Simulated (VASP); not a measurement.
Write the native input for VASP 6.6.1 that does the following.

* Task: single point
* Functional: PBEsol
* Potentials or basis: VASP PAW PBE potentials, release 64 (Hf_pv)
* Cutoff: 500 eV
* k mesh: 20 × 20 × 20
* Occupations: gaussian, width 0.05 eV
* Spin: no spin polarisation
* Dipole correction: no
* Further INCAR settings: ALGO = Normal; EDIFF = 1e-06; NBANDS = 11

The structure of Hf lies in POSCAR:

```
Hf
1.0
   -1.5040577563      1.5040577563      1.5040577563
    1.5040577563     -1.5040577563      1.5040577563
    1.5040577563      1.5040577563     -1.5040577563
Hf
1
Direct
    0.0000000000      0.0000000000      0.0000000000
```

This isn't the form of Hf at room conditions, which is hcp.

One way to write it, as run:

INCAR

```
SYSTEM = Hf
  PREC = Accurate
  ENCUT = 500
  EDIFF = 1E-6
  ISMEAR = 0
  SIGMA = 0.05
  LREAL = .False.
  LASPH = .True.
  NELM = 120
  ALGO = Normal
  ISIF = 2
  LWAVE = .False.
  LCHARG = .False.
  GGA = PS
  NBANDS = 11
  GGA_COMPAT = .False.
```

KPOINTS

```
regular mesh
0
Gamma
  20 20 20
  0 0 0
```

Potentials or basis: VASP PAW PBE potentials, release 64 (Hf_pv).

Launch:

```bash
$ cat potpaw_PBE.64/Hf_pv/POTCAR > POTCAR
$ mpirun -np 1 vasp_std > vasp.out
```

It gave:

The pressure is 100.4 GPa and the band gap on the k mesh is zero (bands 5 and 6 overlap by 2.92 eV).

Caveat: the cell stands under pressure; the PAW data sets were made with another functional, which shifts forces and pressure a little; spin-orbit coupling is left out, which moves the levels of the heavy elements.

It took 15 s on 1 thread of Intel Xeon 8481C, with other jobs on the host, peak memory 0.16 GiB.
